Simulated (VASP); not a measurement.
# Si3Sn2 (P6_3/mmc) in VASP: single point with PBE

Aim: the single point of Si3Sn2 with PBE.

Everything below comes from runs of VASP 6.6.1. Logs are shortened: lines on timing, memory, paths and dates and some standing lists are left out, and cuts for length are marked.

## 1. The cell of the first run

It takes space group P6_3/mmc (No. 194, hexagonal). Conventional cell: a = 3.800 Å, b = 3.800 Å, c = 17.780 Å, α = 90.00°, β = 90.00°, γ = 120.00°. Si (site symmetry 3m) has 3 Si at 2.42 Å and 4 Sn at 3.11 to 3.21 Å within 3.3 Å. Within 4.0 Å of Si (site symmetry -6m2) lie 6 Sn at 2.80 Å and 8 Si at 3.80 to 3.94 Å. Sn (site symmetry 3m) has 7 Si at 2.80 to 3.21 Å and 7 Sn at 3.48 to 3.80 Å within 3.8 Å.

The cell was generated, and may not be a known phase.

## 2. Single point, PBE

File INCAR:

```
SYSTEM = Si3Sn2
  ALGO = Normal
  EDIFF = 1E-6
  ENCUT = 500
  GGA = PE
  GGA_COMPAT = .FALSE.
  ISIF = 2
  ISMEAR = 0
  LASPH = .TRUE.
  LCHARG = .FALSE.
  LREAL = .FALSE.
  LWAVE = .FALSE.
  NBANDS = 51
  NELM = 120
  PREC = Accurate
  SIGMA = 0.1
```

File KPOINTS:

```
k-points
0
G
  12 12 2
  0 0 0
```

File POSCAR:

```
Si3Sn2
1.0
    3.7996032552      0.0000000000      0.0000000000
   -1.8998016276      3.2905529433      0.0000000000
    0.0000000000      0.0000000000     17.7802317751
Si Sn
6 4
Direct
    0.3333333333      0.6666666667      0.5284090054
    0.6666666667      0.3333333333      0.4715909946
    0.6666666667      0.3333333333      0.0284090054
    0.3333333333      0.6666666667      0.9715909946
    0.3333333333      0.6666666667      0.7500000000
    0.6666666667      0.3333333333      0.2500000000
    0.3333333333      0.6666666667      0.3477678178
    0.6666666667      0.3333333333      0.6522321822
    0.6666666667      0.3333333333      0.8477678178
    0.3333333333      0.6666666667      0.1522321822
```

Potentials or basis: VASP PAW PBE potentials, release 64 (Si, Sn_d).

On the command line:

```bash
> cat potpaw_PBE.64/Si/POTCAR potpaw_PBE.64/Sn_d/POTCAR > POTCAR
> mpirun -np 1 vasp_std > vasp.out
```

OUTCAR:

```text
SYSTEM = Si3Sn2
   EDIFF = 1E-6
   ENCUT = 500
   GGA = PE
   ISIF = 2
   ISMEAR = 0
   LASPH = .TRUE.
   LREAL = .FALSE.
   NELM = 120
   PREC = Accurate

 ion  position               nearest neighbor table
   1  0.333  0.667  0.528-   2 2.42   2 2.42   2 2.42   8 3.11   8 3.11   8 3.11   7 3.21
   2  0.667  0.333  0.472-   1 2.42   1 2.42   1 2.42   7 3.11   7 3.11   7 3.11   8 3.21
   3  0.667  0.333  0.028-   4 2.42   4 2.42   4 2.42  10 3.11  10 3.11  10 3.11   9 3.21
   4  0.333  0.667  0.972-   3 2.42   3 2.42   3 2.42   9 3.11   9 3.11   9 3.11  10 3.21
   5  0.333  0.667  0.750-   8 2.80   9 2.80   8 2.80   9 2.80   8 2.80   9 2.80
   6  0.667  0.333  0.250-   7 2.80  10 2.80   7 2.80  10 2.80   7 2.80  10 2.80
   7  0.333  0.667  0.348-   6 2.80   6 2.80   6 2.80   2 3.11   2 3.11   2 3.11   1 3.21  10 3.48

   8  0.667  0.333  0.652-   5 2.80   5 2.80   5 2.80   1 3.11   1 3.11   1 3.11   2 3.21   9 3.48

   9  0.667  0.333  0.848-   5 2.80   5 2.80   5 2.80   4 3.11   4 3.11   4 3.11   3 3.21   8 3.48

  10  0.333  0.667  0.152-   6 2.80   6 2.80   6 2.80   3 3.11   3 3.11   3 3.11   4 3.21   7 3.48

  LATTYP: Found a hexagonal cell.
 ALAT       =     3.7996032552
 C/A-ratio  =     4.6794969319

  Lattice vectors:

 A1 = (   3.7996032552,   0.0000000000,   0.0000000000)
 A2 = (  -1.8998016276,   3.2905529433,   0.0000000000)
 A3 = (   0.0000000000,   0.0000000000,  17.7802317751)

Analysis of symmetry for initial positions (statically):
=====================================================================
 Subroutine PRICEL returns:
 Original cell was already a primitive cell.

 Routine SETGRP: Setting up the symmetry group for a
 hexagonal supercell.

 Subroutine GETGRP returns: Found 24 space group operations
 (whereof 12 operations were pure point group operations)
 out of a pool of 24 trial point group operations.

The static configuration has the point symmetry D_3d.
 The point group associated with its full space group is D_6h.

Analysis of symmetry for dynamics (positions and initial velocities):
=====================================================================
 Subroutine PRICEL returns:
 Original cell was already a primitive cell.

 Routine SETGRP: Setting up the symmetry group for a
 hexagonal supercell.

 Subroutine GETGRP returns: Found 24 space group operations
 (whereof 12 operations were pure point group operations)
 out of a pool of 24 trial point group operations.

The dynamic configuration has the point symmetry D_3d.
[... 125 lines left out ...]
   TEBEG  =    0.0;   TEEND  =   0.0 temperature during run
   PSTRESS=    0.0 pullay stress
   NELECT =      80.0000    total number of electrons
   NUPDOWN=      -1.0000    fix difference up-down
   EMIN   =  10.00;   EMAX   =-10.00  energy-range for DOS
   EFERMI =   0.00;   METHOD = LEGACY
   ISMEAR =     0;   SIGMA  =   0.10  broadening in eV -4-tet -1-fermi 0-gaus
   EFERMI_NEDOS =   21; number of points for ismear=-14 and -15
   IALGO  =     38    algorithm
   IMIX   =      4    mixing-type and parameters
     AMIX     =   0.40;   BMIX     =  1.00
     AMIX_MAG =   1.60;   BMIX_MAG =  1.00
  volume/ion in A,a.u.               =      22.23       150.02
  Fermi-wavevector in a.u.,A,eV,Ry     =   1.164457  2.200504 18.448945  1.355959
  Thomas-Fermi vector in A             =   2.300994
   LORBIT       =      0    0 simple, 1 ext, 2 COOP (PROOUT), +10 PAW based schemes
   GGA     = PE    functional components
   LHFCALC =     F    Hartree Fock is set to
   AEXX    =    0.0000 exact exchange contribution
   IVDW    =     0    specifies the selected vdW correction
   LEPSILON=     F    determine dielectric tensor
   LRPA    =     F    only Hartree local field effects (RPA)
 non-spin polarized calculation
 Gauss-broadening in eV      SIGMA  =   0.10
  energy-cutoff  :      500.00
  volume of cell :      222.30
 maximum number of plane-waves:      5668
 NGX is ok and might be reduce to    28
   NGX = 13   NGY = 13   NGZ = 65

 number of electron      80.0000000 magnetization

 Free energy of the ion-electron system (eV)
  ---------------------------------------------------
  ext. energy  EPLUGINS =         0.00000000
  ---------------------------------------------------
  free energy    TOTEN  =       -44.43372133 eV

  energy without entropy =      -44.41923142  energy(sigma->0) =      -44.42647637

 E-fermi :   7.3260     XC(G=0): -10.0804

 val. band max:        7.2758929036   @ k =   0.2500  -0.0000   0.0000
 cond. band min:       7.3435320330   @ k =   0.3333   0.2500   0.0000
 fundamental gap:      0.0676391293
 Fermi energy:         7.3259703821

 k-point     1 :       0.0000    0.0000    0.0000
  band No.  band energies     occupation
      1     -14.1088      2.00000
      2     -14.1077      2.00000
      3     -14.0843      2.00000
      4     -14.0843      2.00000
      5     -14.0843      2.00000
      6     -14.0843      2.00000
[... 1285 lines left out ...]
     50      10.9318      0.00000
     51      11.5893      0.00000

 [... further k-points ...]

------------------------ aborting loop because EDIFF is reached ----------------------------------------

  FORCE on cell =-STRESS in cart. coord.  units (eV):
  Direction    XX          YY          ZZ          XY          YZ          ZX
  --------------------------------------------------------------------------------------
  -------------------------------------------------------------------------------------
  Total       -0.1118325     -0.1118325     -0.0897337      0.0000000      0.0000000      0.0000000
  in kB       -0.8059985     -0.8059985     -0.6467281      0.0000000      0.0000000      0.0000000
  external PRESSURE =      -0.7529084 kB  Pullay stress =       0.0000000 kB

 VOLUME and BASIS-vectors are now :
 -----------------------------------------------------------------------------
  energy-cutoff  :      500.00
  volume of cell :      222.30
      direct lattice vectors                 reciprocal lattice vectors
     3.799603255  0.000000000  0.000000000     0.263185373  0.151950146  0.000000000
    -1.899801628  3.290552943  0.000000000     0.000000000  0.303900292  0.000000000
     0.000000000  0.000000000 17.780231775     0.000000000  0.000000000  0.056242236

 POSITION                                       TOTAL-FORCE (eV/Angst)
 -----------------------------------------------------------------------------------
     -0.00000      2.19370      9.39523         0.000000     -0.000000     -0.015404
      1.89980      1.09685      8.38500        -0.000000      0.000000      0.015404
      1.89980      1.09685      0.50512        -0.000000     -0.000000     -0.015404
     -0.00000      2.19370     17.27511         0.000000      0.000000      0.015404
     -0.00000      2.19370     13.33517         0.000000     -0.000000      0.000000
      1.89980      1.09685      4.44506         0.000000      0.000000      0.000000
     -0.00000      2.19370      6.18339        -0.000000     -0.000000     -0.006871
      1.89980      1.09685     11.59684         0.000000      0.000000      0.006871
      1.89980      1.09685     15.07351         0.000000      0.000000     -0.006871
     -0.00000      2.19370      2.70672        -0.000000     -0.000000      0.006871
 -----------------------------------------------------------------------------------
    total drift:                                0.000000     -0.000000      0.000000

  FREE ENERGIE OF THE ION-ELECTRON SYSTEM (eV)
  ---------------------------------------------------
  free  energy   TOTEN  =       -44.4337213288 eV

  energy  without entropy=      -44.4192314177  energy(sigma->0) =      -44.42647637
```

stdout:

```text
POSCAR found type information on POSCAR SiSn
 POSCAR found :  2 types and      10 ions
 scaLAPACK will be used
 LDA part: xc-table for (Slater+PW92), standard interpolation
 POSCAR, INCAR and KPOINTS ok, starting setup
 FFT: planning ... GRIDC
 FFT: planning ... GRID_SOFT
 FFT: planning ... GRID
 WAVECAR not read
 entering main loop
```

It took 6.5 min on 1 thread of Oxide Virtual Turin-like, shared host; peak memory 0.47 GiB.

What came out:

```
Free energy            : -44.4337 eV
Pressure               : -0.1 GPa
Largest force          : 0.015 eV/Å
Band gap on the k mesh : zero (bands 40 and 41 overlap by 3.15 eV)
```

Forces on the atoms (eV/Å):
```
Si   0.000  0.000 -0.015
Si   0.000  0.000  0.015
Si   0.000  0.000 -0.015
Si   0.000  0.000  0.015
Si   0.000  0.000  0.000
Si   0.000  0.000  0.000
Sn   0.000  0.000 -0.007
Sn   0.000  0.000  0.007
Sn   0.000  0.000 -0.007
Sn   0.000  0.000  0.007
```

Caveat: spin-orbit coupling is left out, which moves the levels of the heavy elements.

The gap in the log of VASP goes by the Fermi energy; the results here count the filled bands.